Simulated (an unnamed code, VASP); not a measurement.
## Two plane-wave programs on Al32O

The input INCAR:

```
PREC = Accurate ; ENCUT = 520
EDIFF = 1E-6 ; ISMEAR = 0
SIGMA = 0.1 ; LREAL = Auto
LASPH = True ; NELM = 80
ALGO = Normal ; ISIF = 2
LWAVE = False ; LCHARG = True
LDIPOL = True ; IDIPOL = 3
DIPOL = 0.5 0.5 0.370 ; GGA = PE
IVDW = 12 ; LELF = True
LVHAR = True ; LVACPOTAV = True
NBANDS = 73
```

Contents of KPOINTS:

```
regular mesh
0
Gamma
  6 6 1
```

POSCAR

```
Al32O
1.0
    5.6288445222      0.0000000000      0.0000000000
   -2.8144222611      4.8747223502      0.0000000000
    0.0000000000      0.0000000000     33.5549453352
Al O
32 1
Direct
    0.1666666667      0.3333333333      0.1192074658
    0.1666666667      0.8333333333      0.1192074658
    0.6666666667      0.3333333333      0.1192074658
    0.6666666667      0.8333333333      0.1192074658
    0.0000000000      0.0000000000      0.1880575786
    0.0000000000      0.5000000000      0.1880575786
    0.5000000000      0.0000000000      0.1880575786
    0.5000000000      0.5000000000      0.1880575786
    0.3333333333      0.1666666667      0.2569076914
    0.3333333333      0.6666666667      0.2569076914
    0.8333333333      0.1666666667      0.2569076914
    0.8333333333      0.6666666667      0.2569076914
    0.0000000000      0.0000000000      0.3257578042
    0.0000000000      0.5000000000      0.3257578042
    0.5000000000      0.0000000000      0.3257578042
    0.5000000000      0.5000000000      0.3257578042
    0.1666666667      0.3333333333      0.3941383343
    0.1666666667      0.8333333333      0.3941383343
    0.6666666667      0.3333333333      0.3941383343
    0.6666666667      0.8333333333      0.3941383343
    0.0000000000      0.0000000000      0.4632563468
    0.0000000000      0.5000000000      0.4632563468
    0.5000000000      0.0000000000      0.4632563468
    0.5000000000      0.5000000000      0.4632563468
    0.3333333333      0.1666666667      0.5326957441
    0.3333333333      0.6666666667      0.5326957441
    0.8333333333      0.1666666667      0.5326957441
    0.8333333333      0.6666666667      0.5326957441
    0.0000000000      0.0000000000      0.6036351761
    0.0000000000      0.5000000000      0.6036351761
    0.5000000000      0.0000000000      0.6036351761
    0.5000000000      0.5000000000      0.6036351761
    0.1666666667      0.0833333333      0.6781398422
```

Input for the unnamed code:

```yaml
crystal:
  lattice:
    - [5.6288445222, 0.0, 0.0]
    - [-2.8144222611, 4.8747223502, 0.0]
    - [0.0, 0.0, 33.5549453352]
  atoms:
    - { symbol: Al, position: [0.1666666667, 0.3333333333, 0.1192074658] }
    - { symbol: Al, position: [0.1666666667, 0.8333333333, 0.1192074658] }
    - { symbol: Al, position: [0.6666666667, 0.3333333333, 0.1192074658] }
    - { symbol: Al, position: [0.6666666667, 0.8333333333, 0.1192074658] }
    - { symbol: Al, position: [0.0, 0.0, 0.1880575786] }
    - { symbol: Al, position: [0.0, 0.5, 0.1880575786] }
    - { symbol: Al, position: [0.5, 0.0, 0.1880575786] }
    - { symbol: Al, position: [0.5, 0.5, 0.1880575786] }
    - { symbol: Al, position: [0.3333333333, 0.1666666667, 0.2569076914] }
    - { symbol: Al, position: [0.3333333333, 0.6666666667, 0.2569076914] }
    - { symbol: Al, position: [0.8333333333, 0.1666666667, 0.2569076914] }
    - { symbol: Al, position: [0.8333333333, 0.6666666667, 0.2569076914] }
    - { symbol: Al, position: [0.0, 0.0, 0.3257578042] }
    - { symbol: Al, position: [0.0, 0.5, 0.3257578042] }
    - { symbol: Al, position: [0.5, 0.0, 0.3257578042] }
    - { symbol: Al, position: [0.5, 0.5, 0.3257578042] }
    - { symbol: Al, position: [0.1666666667, 0.3333333333, 0.3941383343] }
    - { symbol: Al, position: [0.1666666667, 0.8333333333, 0.3941383343] }
    - { symbol: Al, position: [0.6666666667, 0.3333333333, 0.3941383343] }
    - { symbol: Al, position: [0.6666666667, 0.8333333333, 0.3941383343] }
    - { symbol: Al, position: [0.0, 0.0, 0.4632563468] }
    - { symbol: Al, position: [0.0, 0.5, 0.4632563468] }
    - { symbol: Al, position: [0.5, 0.0, 0.4632563468] }
    - { symbol: Al, position: [0.5, 0.5, 0.4632563468] }
    - { symbol: Al, position: [0.3333333333, 0.1666666667, 0.5326957441] }
    - { symbol: Al, position: [0.3333333333, 0.6666666667, 0.5326957441] }
    - { symbol: Al, position: [0.8333333333, 0.1666666667, 0.5326957441] }
    - { symbol: Al, position: [0.8333333333, 0.6666666667, 0.5326957441] }
    - { symbol: Al, position: [0.0, 0.0, 0.6036351761] }
    - { symbol: Al, position: [0.0, 0.5, 0.6036351761] }
    - { symbol: Al, position: [0.5, 0.0, 0.6036351761] }
    - { symbol: Al, position: [0.5, 0.5, 0.6036351761] }
    - { symbol: O, position: [0.1666666667, 0.0833333333, 0.6781398422] }
basis:
  ecutwfc: 420
kpoints:
  mp_grid: { grid: [6, 6, 1] }
hamiltonian:
  xc: pbe
  pseudopotentials: { kind: paw, paw: { folder: soft_1 } }
  dispersion: d3bj
scf:
  occupations: { method: gaussian, width: 0.1 }
output:
  forces: true
  eigenvalues: true
efield:
  axis: 3
  dipole_correction: true
  ramp_width: 0.04
```

Alike in both runs: task single point; functional PBE; dispersion D3(BJ); k mesh 6 × 6 × 1; occupations gaussian, width 0.1 eV; no spin polarisation.

|  | VASP | unnamed code |
| --- | --- | --- |
| version | VASP 6.6.1 | unnamed code |
| potentials or method | VASP PAW PBE potentials, release 64 (Al, O) | scalar-relativistic, plane waves, PAW |
| plane-wave cutoff (eV) | 520 | 420 |
| valence electrons in the cell | 102 | 102 |

The unnamed code gave:

- gap on the k mesh at the Fermi level (eV): none
- rms of the force components (eV/Å): 0.402
- work function, face that differs most (eV): 7.56

Estimate VASP's values.

gap on the k mesh at the Fermi level (eV): none; rms of the force components (eV/Å): 0.401; work function, face that differs most (eV): 7.55.

Atom by atom the forces differ by 0.001 eV/Å (rms over components). A gap of «none» marks a metal or a gap that the smearing closes.

Time and hardware:

- unnamed code: 150 s of wall time on 2 threads of an Arm Neoverse N1, started by `dft run input.yaml --threads 2 --pin off --max-ram 6144MiB --backend cpu --events-out ev --progress --plain --runs-dir out`.

Each time is that of a single run on a shared host, so it is rough. A run may also have computed things that aren't shown. The unnamed code was a development build.
